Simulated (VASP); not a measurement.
Write the native input for VASP 6.6.1 that does the following.

- Task: single point
- Functional: PBE
- Potentials or basis: VASP PAW PBE potentials, release 64 (Ca_sv, I)
- Cutoff: 500 eV
- k mesh: 6 × 6 × 4
- Occupations: methfessel-paxton, width 0.1 eV
- Spin: no spin polarisation
- Dipole correction: no
- Further INCAR settings: ALGO = Normal; EDIFF = 1e-06; NBANDS = 16

The structure of CaI lies in POSCAR:

```
CaI
1.0
    4.1009800000      0.0320400000     -0.0773900000
   -2.0227400000      3.5902800000      0.0656000000
   -0.0854000000      0.0342800000      4.5697800000
Ca I
1 1
Direct
    0.9945300000      0.9648400000      0.5352200000
    0.6675400000      0.3620100000      0.0058100000
```

One way to write it, as run:

INCAR

```
SYSTEM = CaI
PREC = Accurate ; ENCUT = 500
EDIFF = 1E-6 ; ISMEAR = 1
SIGMA = 0.1 ; LREAL = .False.
LASPH = .True. ; NELM = 120
ALGO = Normal ; ISIF = 2
LWAVE = .False. ; LCHARG = .True.
GGA = PE ; LELF = .True.
LVHAR = .True. ; NBANDS = 16
GGA_COMPAT = .False.
```

KPOINTS

```
Automatic mesh
0
Gamma
  6 6 4
  0 0 0
```

Potentials or basis: VASP PAW PBE potentials, release 64 (Ca_sv, I).

Run with:

```sh
$ cat potpaw_PBE.64/Ca_sv/POTCAR potpaw_PBE.64/I/POTCAR > POTCAR
$ mpirun -np 1 vasp_std > vasp.out
```

It gave:

```
Pressure               : 0.6 GPa
Largest force          : 0.565 eV/Å
Band gap on the k mesh : zero (an odd number of electrons rules out a gap without spin polarisation)
```

Caveat: spin-orbit coupling is left out, which moves the levels of the heavy elements; an odd number of electrons without spin polarisation forces a metal; a magnetic or distorted state may lie lower.

Run time: 72 s on 1 thread of AMD EPYC (Zen 3) (shared host), peak memory 0.2 GiB.
